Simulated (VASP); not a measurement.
Write the native input for VASP 6.6.1 that does the following.

* Task: single point
* Functional: r2SCAN
* Potentials or basis: VASP PAW PBE potentials, release 64 (Ti_sv, Co)
* Cutoff: 520 eV
* k mesh: 10 × 10 × 10
* Occupations: gaussian, width 0.1 eV
* Spin: no spin polarisation
* Dipole correction: no
* Further INCAR settings: ALGO = Normal; EDIFF = 1e-06; NBANDS = 42

Crystal: Ti2Co.

```
CELL_PARAMETERS angstrom
0.00000 3.40928 3.40928
3.40928 0.00000 3.40928
3.40928 3.40928 0.00000
ATOMIC_POSITIONS crystal
Ti 0.12500 0.12500 0.12500
Ti 0.62500 0.12500 0.12500
Ti 0.12500 0.12500 0.62500
Ti 0.12500 0.62500 0.12500
Co 0.50000 0.50000 0.50000
Co 0.75000 0.75000 0.75000
```

The input as run:

POSCAR

```
Ti2Co
1.0
    0.0000000000      3.4092813939      3.4092813939
    3.4092813939      0.0000000000      3.4092813939
    3.4092813939      3.4092813939      0.0000000000
Ti Co
4 2
Direct
    0.1250000000      0.1250000000      0.1250000000
    0.6250000000      0.1250000000      0.1250000000
    0.1250000000      0.1250000000      0.6250000000
    0.1250000000      0.6250000000      0.1250000000
    0.5000000000      0.5000000000      0.5000000000
    0.7500000000      0.7500000000      0.7500000000
```

INCAR.step1

```
SYSTEM = Ti2Co
PREC = Accurate ; ENCUT = 520
ISMEAR = 0 ; SIGMA = 0.1
LREAL = .False. ; LASPH = .True.
NELM = 80 ; NBANDS = 42
GGA = PE ; ALGO = Normal
EDIFF = 1E-4 ; LWAVE = .True.
LCHARG = .False.
```

INCAR.step2

```
SYSTEM = Ti2Co
PREC = Accurate ; ENCUT = 520
EDIFF = 1E-6 ; ISMEAR = 0
SIGMA = 0.1 ; LREAL = .False.
LASPH = .True. ; NELM = 80
ALGO = Normal ; ISIF = 2
LWAVE = .False. ; LCHARG = .True.
METAGGA = R2SCAN ; LMIXTAU = .True.
LELF = .True. ; LVHAR = .True.
NBANDS = 42 ; ISTART = 1
```

KPOINTS

```
regular mesh
0
Gamma
  10 10 10
  0 0 0
```

Potentials or basis: VASP PAW PBE potentials, release 64 (Ti_sv, Co).

Launch:

```console
$ cat potpaw_PBE.64/Ti_sv/POTCAR potpaw_PBE.64/Co/POTCAR > POTCAR
$ cp INCAR.step1 INCAR
$ mpirun -np 1 vasp_std > vasp.out
$ cp INCAR.step2 INCAR
$ mpirun -np 1 vasp_std > vasp.out
```

It gave:

* Pressure: 13.1 GPa
* Band gap on the k mesh: zero (bands 33 and 34 overlap by 0.60 eV)

Caveat: the cell stands under pressure; the PAW data sets were made with another functional, which shifts forces and pressure a little; the run has no spin polarisation.

Wall time 19 min on 1 thread of Intel Xeon 8259CL, on a shared host, peak memory 0.3 GiB.
